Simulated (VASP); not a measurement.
# Sc3As (Pm-3m) in VASP: single point with PBE

Aim: the single point of Sc3As with PBE.

Everything below comes from runs of VASP 6.6.1. Logs are shortened: lines on timing, memory, paths and dates and some standing lists are left out, and cuts for length are marked.

### Step 1. The cell of the first run

It takes space group Pm-3m (No. 221, cubic). The conventional cell has a = 4.329 Å, b = 4.329 Å, c = 4.329 Å, α = 90.00°, β = 90.00°, γ = 90.00°. Sc (site symmetry 4/mmm) has 8 Sc at 3.06 Å and 4 As at 3.06 Å within 4.0 Å. Within 4.0 Å of As (site symmetry m-3m) lie 12 Sc at 3.06 Å.

The cell was generated, and may not be a known phase.

### Step 2. Single point, PBE

Input file INCAR:

```
SYSTEM = Sc3As
  ALGO = Normal
  EDIFF = 1E-6
  ENCUT = 500
  GGA = PE
  GGA_COMPAT = .False.
  ISIF = 2
  ISMEAR = 0
  LASPH = .True.
  LCHARG = .False.
  LREAL = .False.
  LWAVE = .False.
  NBANDS = 27
  NELM = 120
  PREC = Accurate
  SIGMA = 0.1
```

Input file KPOINTS:

```
k-points
0
Gamma
  4 4 4
  0 0 0
```

Input file POSCAR:

```
Sc3As
1.0
    4.3289956789      0.0000000000      0.0000000000
    0.0000000000      4.3289956789      0.0000000000
    0.0000000000      0.0000000000      4.3289956789
Sc As
3 1
Direct
    0.0000000000      0.5000000000      0.5000000000
    0.5000000000      0.5000000000      0.0000000000
    0.5000000000      0.0000000000      0.5000000000
    0.0000000000      0.0000000000      0.0000000000
```

Potentials or basis: VASP PAW PBE potentials, release 64 (Sc_sv, As).

Run with:

```
cat potpaw_PBE.64/Sc_sv/POTCAR potpaw_PBE.64/As/POTCAR > POTCAR
mpirun -np 1 vasp_std > vasp.out
```

OUTCAR:

```text
SYSTEM = Sc3As
   EDIFF = 1E-6
   ENCUT = 500
   GGA = PE
   ISIF = 2
   ISMEAR = 0
   LASPH = .True.
   LREAL = .False.
   NELM = 120
   PREC = Accurate

 ion  position               nearest neighbor table
   1  0.000  0.500  0.500-   2 3.06   3 3.06   4 3.06   2 3.06   4 3.06   3 3.06   4 3.06   4 3.06
                             2 3.06   3 3.06   2 3.06   3 3.06
   2  0.500  0.500  0.000-   1 3.06   3 3.06   4 3.06   1 3.06   3 3.06   3 3.06   4 3.06   3 3.06
                             1 3.06   4 3.06   1 3.06   4 3.06
   3  0.500  0.000  0.500-   1 3.06   2 3.06   4 3.06   2 3.06   4 3.06   1 3.06   2 3.06   2 3.06
                             1 3.06   4 3.06   4 3.06   1 3.06
   4  0.000  0.000  0.000-   1 3.06   2 3.06   3 3.06   1 3.06   3 3.06   1 3.06   2 3.06   1 3.06
                             2 3.06   3 3.06   3 3.06   2 3.06

  LATTYP: Found a simple cubic cell.
 ALAT       =     4.3289956789

  Lattice vectors:

 A1 = (   4.3289956789,   0.0000000000,   0.0000000000)
 A2 = (   0.0000000000,   4.3289956789,   0.0000000000)
 A3 = (   0.0000000000,   0.0000000000,   4.3289956789)

Analysis of symmetry for initial positions (statically):
=====================================================================
 Subroutine PRICEL returns:
 Original cell was already a primitive cell.

 Routine SETGRP: Setting up the symmetry group for a
 simple cubic supercell.

 Subroutine GETGRP returns: Found 48 space group operations
 (whereof 48 operations were pure point group operations)
 out of a pool of 48 trial point group operations.

The static configuration has the point symmetry O_h .

Analysis of symmetry for dynamics (positions and initial velocities):
=====================================================================
 Subroutine PRICEL returns:
 Original cell was already a primitive cell.

 Routine SETGRP: Setting up the symmetry group for a
 simple cubic supercell.

 Subroutine GETGRP returns: Found 48 space group operations
 (whereof 48 operations were pure point group operations)
 out of a pool of 48 trial point group operations.

The dynamic configuration has the point symmetry O_h .

 Subroutine INISYM returns: Found 48 space group operations
 (whereof 48 operations are pure point group operations),
 and found     1 'primitive' translations

----------------------------------------------------------------------------------------

                                     Primitive cell

  volume of cell :      81.1263

  direct lattice vectors                    reciprocal lattice vectors
     4.328995679  0.000000000  0.000000000     0.231000462  0.000000000  0.000000000
     0.000000000  4.328995679  0.000000000     0.000000000  0.231000462  0.000000000
     0.000000000  0.000000000  4.328995679     0.000000000  0.000000000  0.231000462

  length of vectors
     4.328995679  4.328995679  4.328995679     0.231000462  0.231000462  0.231000462

  position of ions in fractional coordinates (direct lattice)
     0.000000000  0.500000000  0.500000000
     0.500000000  0.500000000  0.000000000
     0.500000000  0.000000000  0.500000000
     0.000000000  0.000000000  0.000000000

  ion indices of the primitive-cell ions
   primitive index   ion index
                 1           1
                 2           2
                 3           3
                 4           4

----------------------------------------------------------------------------------------

 KPOINTS: k-points

Automatic generation of k-mesh.
 Grid dimensions read from file:
 generate k-points for:    4    4    4

 Generating k-lattice:

  Cartesian coordinates                     Fractional coordinates (reciprocal lattice)
     0.057750115  0.000000000  0.000000000     0.250000000  0.000000000  0.000000000
     0.000000000  0.057750115  0.000000000     0.000000000  0.250000000  0.000000000
     0.000000000  0.000000000  0.057750115     0.000000000  0.000000000  0.250000000

  Length of vectors
     0.057750115  0.057750115  0.057750115

  Shift w.r.t. Gamma in fractional coordinates (k-lattice)
     0.000000000  0.000000000  0.000000000

 Subroutine IBZKPT returns following result:
 ===========================================

 Found     10 irreducible k-points:

 Following reciprocal coordinates:
            Coordinates               Weight
  0.000000  0.000000  0.000000      1.000000
  0.250000  0.000000  0.000000      6.000000
  0.500000  0.000000  0.000000      3.000000
  0.250000  0.250000  0.000000     12.000000
  0.500000  0.250000  0.000000     12.000000
  0.500000  0.500000  0.000000      3.000000
  0.250000  0.250000  0.250000      8.000000
  0.500000  0.250000  0.250000     12.000000
  0.500000  0.500000  0.250000      6.000000
  0.500000  0.500000  0.500000      1.000000
   k-points           NKPTS =     10   k-points in BZ     NKDIM =     10   number of bands    NBANDS=     27
   number of dos      NEDOS =    301   number of ions     NIONS =      4
   total plane-waves  NPLWV =  32768
   dimension x,y,z NGX =    32 NGY =   32 NGZ =   32
   dimension x,y,z NGXF=    64 NGYF=   64 NGZF=   64
   ions per type =               3   1
   NGX,Y,Z   is equivalent  to a cutoff of  12.29, 12.29, 12.29 a.u.
   NGXF,Y,Z  is equivalent  to a cutoff of  24.58, 24.58, 24.58 a.u.
 SYSTEM =  Sc3As
   PREC   = accura    normal or accurate (medium, high low for compatibility)
   ISTART =      0    job   : 0-new  1-cont  2-samecut
   ICHARG =      2    charge: 1-file 2-atom 10-const
   ISPIN  =      1    spin polarized calculation?
   LNONCOLLINEAR =      F non collinear calculations
   LSORBIT =      F    spin-orbit coupling
   LASPH  =      T    aspherical Exc in radial PAW
   ENCUT  =  500.0 eV  36.75 Ry    6.06 a.u.   7.89  7.89  7.89*2*pi/ulx,y,z
   NELM   =    120;   NELMIN=  2; NELMDL= -5     # of ELM steps
   EDIFF  = 0.1E-05   stopping-criterion for ELM
   LREAL  =      F    real-space projection
   EDIFFG = 0.1E-04   stopping-criterion for IOM
   NSW    =      0    number of steps for IOM
   IBRION =     -1    ionic relax: 0-MD 1-quasi-New 2-CG
   NFREE  =      0    steps in history (QN), initial steepest desc. (CG)
   ISIF   =      2    stress and relaxation
   ISYM   =      2    0-nonsym 1-usesym 2-fastsym
   POTIM  = 0.5000    time-step for ionic-motion
   TEBEG  =    0.0;   TEEND  =   0.0 temperature during run
   PSTRESS=    0.0 pullay stress
   NELECT =      38.0000    total number of electrons
   NUPDOWN=      -1.0000    fix difference up-down
   EMIN   =  10.00;   EMAX   =-10.00  energy-range for DOS
   EFERMI =   0.00;   METHOD = LEGACY
   ISMEAR =     0;   SIGMA  =   0.10  broadening in eV -4-tet -1-fermi 0-gaus
   EFERMI_NEDOS =   21; number of points for ismear=-14 and -15
   IALGO  =     38    algorithm
   IMIX   =      4    mixing-type and parameters
     AMIX     =   0.40;   BMIX     =  1.00
     AMIX_MAG =   1.60;   BMIX_MAG =  1.00
  volume/ion in A,a.u.               =      20.28       136.87
  Fermi-wavevector in a.u.,A,eV,Ry     =   1.271400  2.402598 21.993246  1.616458
  Thomas-Fermi vector in A             =   2.404335
   LORBIT       =      0    0 simple, 1 ext, 2 COOP (PROOUT), +10 PAW based schemes
   GGA     = PE    functional components
   LHFCALC =     F    Hartree Fock is set to
   AEXX    =    0.0000 exact exchange contribution
   IVDW    =     0    specifies the selected vdW correction
   LEPSILON=     F    determine dielectric tensor
   LRPA    =     F    only Hartree local field effects (RPA)
 non-spin polarized calculation
 Gauss-broadening in eV      SIGMA  =   0.10
  energy-cutoff  :      500.00
  volume of cell :       81.13
 maximum number of plane-waves:      2103
 NGX is ok and might be reduce to    32
   NGX = 15   NGY = 15   NGZ = 15

 number of electron      37.9999999 magnetization

 Free energy of the ion-electron system (eV)
  ---------------------------------------------------
  ext. energy  EPLUGINS =         0.00000000
  ---------------------------------------------------
  free energy    TOTEN  =       -25.25805608 eV

  energy without entropy =      -25.20016816  energy(sigma->0) =      -25.22911212

 E-fermi :   5.5865     XC(G=0): -10.5879

 val. band max:        5.5851481828   @ k =   0.2500   0.0000   0.0000
 cond. band min:       5.6278547925   @ k =   0.5000   0.2500   0.2500
 fundamental gap:      0.0427066097
 Fermi energy:         5.5864914633

 k-point     1 :       0.0000    0.0000    0.0000
  band No.  band energies     occupation
      1     -43.8213      2.00000
      2     -43.6894      2.00000
      3     -43.6894      2.00000
      4     -22.6804      2.00000
      5     -22.6804      2.00000
      6     -22.6804      2.00000
[... 19 lines left out ...]
     26       7.8384      0.00000
     27       9.2335      0.00000

 k-point     2 :       0.2500    0.0000    0.0000
  band No.  band energies     occupation
      1     -43.8044      2.00000
      2     -43.7061      2.00000
      3     -43.6891      2.00000
      4     -22.6406      2.00000
      5     -22.6406      2.00000
      6     -22.6275      2.00000
[... 19 lines left out ...]
     26       8.2386      0.00000
     27       8.6098      0.00000

 k-point     3 :       0.5000    0.0000    0.0000
  band No.  band energies     occupation
      1     -43.7771      2.00000
      2     -43.7332      2.00000
      3     -43.6889      2.00000
      4     -22.5825      2.00000
      5     -22.5825      2.00000
      6     -22.5460      2.00000
[... 19 lines left out ...]
     26       7.6829      0.00000
     27       7.7407      0.00000

 k-point     4 :       0.2500    0.2500    0.0000
  band No.  band energies     occupation
      1     -43.7894      2.00000
      2     -43.7111      2.00000
      3     -43.6986      2.00000
      4     -22.6700      2.00000
      5     -22.6009      2.00000
      6     -22.5537      2.00000
[... 19 lines left out ...]
     26       8.1731      0.00000
     27       8.6071      0.00000

 k-point     5 :       0.5000    0.2500    0.0000
  band No.  band energies     occupation
      1     -43.7640      2.00000
      2     -43.7329      2.00000
      3     -43.7017      2.00000
      4     -22.6509      2.00000
      5     -22.5699      2.00000
      6     -22.5402      2.00000
[... 19 lines left out ...]
     26       8.1830      0.00000
     27       8.3115      0.00000

 k-point     6 :       0.5000    0.5000    0.0000
  band No.  band energies     occupation
      1     -43.7327      2.00000
      2     -43.7327      2.00000
      3     -43.7327      2.00000
      4     -22.7127      2.00000
      5     -22.5283      2.00000
      6     -22.4927      2.00000
[... 19 lines left out ...]
     26       7.7433      0.00000
     27       7.7845      0.00000

 k-point     7 :       0.2500    0.2500    0.2500
  band No.  band energies     occupation
      1     -43.7769      2.00000
      2     -43.7108      2.00000
      3     -43.7108      2.00000
      4     -22.7006      2.00000
      5     -22.5997      2.00000
      6     -22.5997      2.00000
[... 19 lines left out ...]
     26       8.0760      0.00000
     27       8.3312      0.00000

 k-point     8 :       0.5000    0.2500    0.2500
  band No.  band energies     occupation
      1     -43.7546      2.00000
      2     -43.7327      2.00000
      3     -43.7106      2.00000
      4     -22.6586      2.00000
      5     -22.6583      2.00000
      6     -22.6312      2.00000
[... 19 lines left out ...]
     26       8.0339      0.00000
     27       8.1895      0.00000

 k-point     9 :       0.5000    0.5000    0.2500
  band No.  band energies     occupation
      1     -43.7324      2.00000
      2     -43.7324      2.00000
      3     -43.7324      2.00000
      4     -22.7104      2.00000
      5     -22.6575      2.00000
      6     -22.6424      2.00000
[... 19 lines left out ...]
     26       7.9673      0.00000
     27       7.9989      0.00000

 k-point    10 :       0.5000    0.5000    0.5000
  band No.  band energies     occupation
      1     -43.7321      2.00000
      2     -43.7321      2.00000
      3     -43.7321      2.00000
      4     -22.7384      2.00000
      5     -22.7080      2.00000
      6     -22.7080      2.00000
[... 19 lines left out ...]
     26       7.7757      0.00000
     27       7.7757      0.00000

------------------------ aborting loop because EDIFF is reached ----------------------------------------

  FORCE on cell =-STRESS in cart. coord.  units (eV):
  Direction    XX          YY          ZZ          XY          YZ          ZX
  --------------------------------------------------------------------------------------
  -------------------------------------------------------------------------------------
  Total        0.0866229      0.0866229      0.0866229      0.0000000      0.0000000     -0.0000000
  in kB        1.7107315      1.7107315      1.7107315      0.0000000      0.0000000     -0.0000000
  external PRESSURE =       1.7107315 kB  Pullay stress =       0.0000000 kB

 VOLUME and BASIS-vectors are now :
 -----------------------------------------------------------------------------
  energy-cutoff  :      500.00
  volume of cell :       81.13
      direct lattice vectors                 reciprocal lattice vectors
     4.328995679  0.000000000  0.000000000     0.231000462  0.000000000  0.000000000
     0.000000000  4.328995679  0.000000000     0.000000000  0.231000462  0.000000000
     0.000000000  0.000000000  4.328995679     0.000000000  0.000000000  0.231000462

 POSITION                                       TOTAL-FORCE (eV/Angst)
 -----------------------------------------------------------------------------------
      0.00000      2.16450      2.16450         0.000000      0.000000      0.000000
      2.16450      2.16450      0.00000         0.000000      0.000000      0.000000
      2.16450      0.00000      2.16450         0.000000      0.000000      0.000000
      0.00000      0.00000      0.00000         0.000000      0.000000      0.000000
 -----------------------------------------------------------------------------------
    total drift:                                0.000000     -0.000000     -0.000000

  FREE ENERGIE OF THE ION-ELECTRON SYSTEM (eV)
  ---------------------------------------------------
  free  energy   TOTEN  =       -25.2580560840 eV

  energy  without entropy=      -25.2001681616  energy(sigma->0) =      -25.22911212
```

It took 28 s on 1 thread of Intel Xeon (Emerald Rapids), shared host; peak memory 0.17 GiB.

Results:

- Free energy: -25.2581 eV
- Pressure: 0.2 GPa
- Band gap on the k mesh: zero (bands 19 and 20 overlap by 0.87 eV)

Levels at points of the mesh, in eV from the Fermi level:
| k point | band 16 | band 17 | band 18 | band 19 | band 20 | band 21 | band 22 | band 23 |
| --- | --- | --- | --- | --- | --- | --- | --- | --- |
| (0.00, 0.00, 0.00) | -2.15 | -2.15 | -1.47 | -1.47 | -0.69 | -0.69 | -0.69 | 1.07 |
| (0.50, 0.00, 0.00) | -2.89 | -1.77 | -0.20 | -0.11 | 0.77 | 0.77 | 1.00 | 1.16 |
| (0.50, 0.50, 0.00) | -3.15 | -1.51 | 0.07 | 0.18 | 0.18 | 0.98 | 0.98 | 1.70 |
| (0.50, 0.50, 0.50) | -3.49 | -1.72 | -1.72 | -1.72 | 0.58 | 1.24 | 1.24 | 1.24 |

Caveat: the k points lie up to 0.36 Å⁻¹ apart, too coarse for converged energies and pressures of a metal.

The gap in the log of VASP goes by the Fermi energy; the results here count the filled bands.